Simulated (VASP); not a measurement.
# ZrB2 (P6/mmm) in VASP: further runs, part 2 of 2

VASP 6.6.1. Earlier steps stand in the parts before.

## 3. Electric field gradients, LDA (equal xx and yy strain of -1 %)

Input file INCAR:

```
PREC     = Accurate       # precision mode
ENCUT    = 420            # plane-wave cutoff, eV
EDIFF    = 1E-8           # SCF threshold, eV
ISMEAR   = -1             # smearing method
SIGMA    = 0.03           # smearing width, eV
LREAL    = F              # projectors in reciprocal space
LASPH    = T              # aspherical terms in the spheres
NELM     = 120            # most SCF steps
ALGO     = Normal         # electronic algorithm
ISIF     = 2              # what is computed and relaxed
LWAVE    = F              # write WAVECAR
LCHARG   = F              # write CHGCAR
LEFG     = T            
NBANDS   = 16             # bands
GGA_COMPAT= F
```

Input file KPOINTS:

```
regular mesh
0
Gamma
  13 13 10
```

Input file POSCAR:

```
ZrB2
1.0
    3.1333498272      0.0000000000      0.0000000000
   -1.5666749137      2.7135605494      0.0000000000
    0.0000000000      0.0000000000      3.5200000000
Zr B
1 2
Direct
    0.0000000000      0.0000000000      0.0000000000
    0.3333333333      0.6666666667      0.5000000000
    0.6666666667      0.3333333333      0.5000000000
```

Potentials or basis: VASP PAW LDA potentials, release 64 (Zr_sv, B).

Run with:

```sh
$ cat potpaw_LDA.64/Zr_sv/POTCAR potpaw_LDA.64/B/POTCAR > POTCAR
$ mpirun -np 1 vasp_std > vasp.out
```

OUTCAR:

```text
PREC = Accurate
   ENCUT = 420
   EDIFF = 1E-8
   ISMEAR = -1
   LREAL = F
   LASPH = T
   NELM = 120
   ISIF = 2

 ion  position               nearest neighbor table
   1  0.000  0.000  0.000-   2 2.52   3 2.52   2 2.52   3 2.52   3 2.52   3 2.52   2 2.52   2 2.52
                             3 2.52   3 2.52   2 2.52   2 2.52
   2  0.333  0.667  0.500-   3 1.81   3 1.81   3 1.81   1 2.52   1 2.52   1 2.52   1 2.52   1 2.52
                             1 2.52
   3  0.667  0.333  0.500-   2 1.81   2 1.81   2 1.81   1 2.52   1 2.52   1 2.52   1 2.52   1 2.52
                             1 2.52

  LATTYP: Found a hexagonal cell.
 ALAT       =     3.1333498272
 C/A-ratio  =     1.1233983418
[... 682 lines left out ...]
---------------------------------------------------------------------
 ion       V_xx      V_yy      V_zz      V_xy      V_xz      V_yz
---------------------------------------------------------------------
   1     -22.974   -22.974    45.949    -0.000     0.000     0.000
   2      -1.138    -1.138     2.275    -0.000     0.000     0.000
   3      -1.138    -1.138     2.275    -0.000     0.000     0.000
---------------------------------------------------------------------

 Electric field gradients after diagonalization (V/A^2)
 (convention: |V_zz| > |V_xx| > |V_yy|)
----------------------------------------------------------------------
 ion       V_xx      V_yy      V_zz     asymmetry (V_yy - V_xx)/ V_zz
----------------------------------------------------------------------
   1     -22.975   -22.974    45.949       0.000
   2      -1.138    -1.138     2.275       0.000
   3      -1.138    -1.138     2.275       0.000
----------------------------------------------------------------------

           NMR quadrupolar parameters

 Cq : quadrupolar parameter    Cq=e*Q*V_zz/h
 eta: asymmetry parameters     (V_yy - V_xx)/ V_zz
 Q  : nuclear electric quadrupole moment in mb (millibarn)
----------------------------------------------------------------------
 ion       Cq(MHz)       eta       Q (mb)
----------------------------------------------------------------------
   1       0.111       0.000       1.000
   2       0.006       0.000       1.000
   3       0.006       0.000       1.000
----------------------------------------------------------------------
```

OSZICAR:

```text
N       E                     dE             d eps       ncg     rms          rms(c)
DAV:   1     0.812955570288E+02    0.81296E+02   -0.85467E+03  4040   0.952E+02
DAV:   2    -0.272466035281E+02   -0.10854E+03   -0.10487E+03  5376   0.264E+02
DAV:   3    -0.302990364703E+02   -0.30524E+01   -0.30429E+01  5848   0.382E+01
DAV:   4    -0.303463125477E+02   -0.47276E-01   -0.47267E-01  5120   0.439E+00
DAV:   5    -0.303476134985E+02   -0.13010E-02   -0.13009E-02  5976   0.469E-01    0.227E+01
DAV:   6    -0.275348924358E+02    0.28127E+01   -0.62636E+00  5240   0.167E+01    0.913E+00
DAV:   7    -0.274838181147E+02    0.51074E-01   -0.62997E-01  5488   0.489E+00    0.352E+00
DAV:   8    -0.274845036000E+02   -0.68549E-03   -0.11108E-01  4872   0.265E+00    0.390E-01
DAV:   9    -0.274795922492E+02    0.49114E-02   -0.23136E-02  4904   0.115E+00    0.191E-01
DAV:  10    -0.274792101564E+02    0.38209E-03   -0.18774E-03  4656   0.390E-01    0.464E-02
DAV:  11    -0.274792138176E+02   -0.36612E-05   -0.61077E-05  5232   0.725E-02    0.117E-02
DAV:  12    -0.274792127598E+02    0.10578E-05   -0.35997E-06  5072   0.164E-02    0.690E-03
DAV:  13    -0.274792124436E+02    0.31618E-06   -0.65430E-07  5992   0.705E-03    0.115E-03
DAV:  14    -0.274792124475E+02   -0.38933E-08   -0.31072E-08  4720   0.141E-03
   1 F= -.27479212E+02 E0= -.27478650E+02  d E =-.112553E-02
```

Run time: 27 s. Hardware: 1 thread of Intel Xeon 8481C, shared host; peak memory 0.16 GiB.

Results:

| Quantity | Value |
| --- | --- |
| Free energy | -27.4792 eV |
| Pressure | -1.7 GPa |
| Band gap on the k mesh | zero (bands 9 and 10 overlap by 0.89 eV) |
| Largest electric field gradient by atom | Zr +45.9; B +2.3 V/Å² |

Levels at points of the mesh, in eV from the Fermi level:
| k point | band 6 | band 7 | band 8 | band 9 | band 10 | band 11 | band 12 | band 13 |
| --- | --- | --- | --- | --- | --- | --- | --- | --- |
| (0.00, 0.00, 0.00) | -2.76 | -2.71 | -2.71 | -2.43 | 3.41 | 3.41 | 4.13 | 4.13 |
| (0.00, 0.00, 0.50) | -7.08 | -1.02 | -1.02 | 0.31 | 0.31 | 0.70 | 0.70 | 1.64 |

Electric field gradients, principal values (V/Å²):
```
atom    least   middle  greatest (by size)
1 Zr  -22.974  -22.975              45.949
 2 B   -1.138   -1.138               2.275
 3 B   -1.138   -1.138               2.275
```

Caveat: the cell differs from its parent crystal (equal xx and yy strain of -1 %); without QUAD_EFG the Cq values of the log hold for a quadrupole moment of 1 mb, not for the nuclei.
